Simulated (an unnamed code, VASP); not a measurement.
## Two plane-wave programs on Co

File INCAR:

```
PREC = Accurate ; ENCUT = 520
EDIFF = 1E-6 ; ISMEAR = -1
SIGMA = 0.05 ; LREAL = False
LASPH = True ; NELM = 150
ALGO = Normal ; ISIF = 2
LWAVE = False ; LCHARG = True
ISPIN = 2 ; MAGMOM = 2 2 2 2
LORBIT = 11 ; LMAXMIX = 4
GGA = CA ; LELF = True
LVHAR = True ; NBANDS = 30
```

File KPOINTS:

```
Automatic mesh
0
Gamma
  12 12 4
```

Contents of POSCAR:

```
Co
1.0
    2.5190164704      0.0000000000      0.0000000000
   -1.2595082352      2.1815322559      0.0000000000
    0.0000000000      0.0000000000      8.2468668932
Co
4
Direct
    0.6666666667      0.3333333333      0.7500000000
    0.0000000000      0.0000000000      0.5000000000
    0.3333333333      0.6666666667      0.2500000000
    0.0000000000      0.0000000000      0.0000000000
```

The input input.yaml:

```yaml
crystal:
  lattice:
    - [2.5190164704, 0.0, 0.0]
    - [-1.2595082352, 2.1815322559, 0.0]
    - [0.0, 0.0, 8.2468668932]
  atoms:
    - { symbol: Co, position: [0.6666666667, 0.3333333333, 0.75], spin: 2.0 }
    - { symbol: Co, position: [0.0, 0.0, 0.5], spin: 2.0 }
    - { symbol: Co, position: [0.3333333333, 0.6666666667, 0.25], spin: 2.0 }
    - { symbol: Co, position: [0.0, 0.0, 0.0], spin: 2.0 }
hamiltonian:
  xc: lda
  pseudopotentials: { kind: paw }
magnetization:
  spin_polarized: true
kpoints:
  mp_grid: { grid: [12, 12, 4] }
scf:
  occupations: { method: fermi_dirac, width: 0.05 }
output:
  forces: true
  stress: true
  eigenvalues: true
```

Alike in both runs: task single point; functional LDA; k mesh 12 × 12 × 4; occupations fermi-dirac, width 0.05 eV; collinear spin.

```csv
,VASP,unnamed code
version,VASP 6.6.1,unnamed code
potentials or method,"VASP PAW LDA potentials, release 64 (Co)",unnamed-code PAW
plane-wave cutoff (eV),520,420
valence electrons in the cell,36,68
```

|  | VASP | unnamed code | unnamed code less VASP |
| --- | --- | --- | --- |
| gap on the k mesh at the Fermi level (eV) | none | none | - |
| pressure (GPa) | -24.9 | -24.1 | +0.79 |
| traceless stress, the component that is largest in VASP (GPa) | -2.16 | -2.27 | -0.115 |
| net moment per atom (μB) | 1.62 | 1.66 | +0.039 |
| size of the moment on the site where the two differ most (μB) | 1.62 | 1.70 | +0.082 |

LDA's correlation is that of Perdew and Zunger in VASP and of Perdew and Wang (1992) in the unnamed code. Site moments also hang on the region over which each program counts them. A gap of «none» marks a metal or a gap that the smearing closes. VASP's potentials hold 36 valence electrons a cell and the unnamed code's 68, so a difference there can come from the potentials and not from the codes.

Time and hardware:

|  | VASP | unnamed code |
| --- | --- | --- |
| wall time | not given | 14 s |
| run on | 1 core | 2 threads |
| processor | Intel Xeon 6975P-C (Granite Rapids) | Intel Xeon Platinum 8488C (Sapphire Rapids) |
| launch command | `mpirun -np 1 vasp_std > vasp.out` | `dft run input.yaml --threads 2 --pin off --max-ram 5632MiB --backend cpu --events-out ev --progress --plain --runs-dir out` |

Each run was timed once on a host shared with other jobs, which can slow it. A run may also have computed things that aren't shown. The unnamed code was a development build. These times show the scale of the cost.
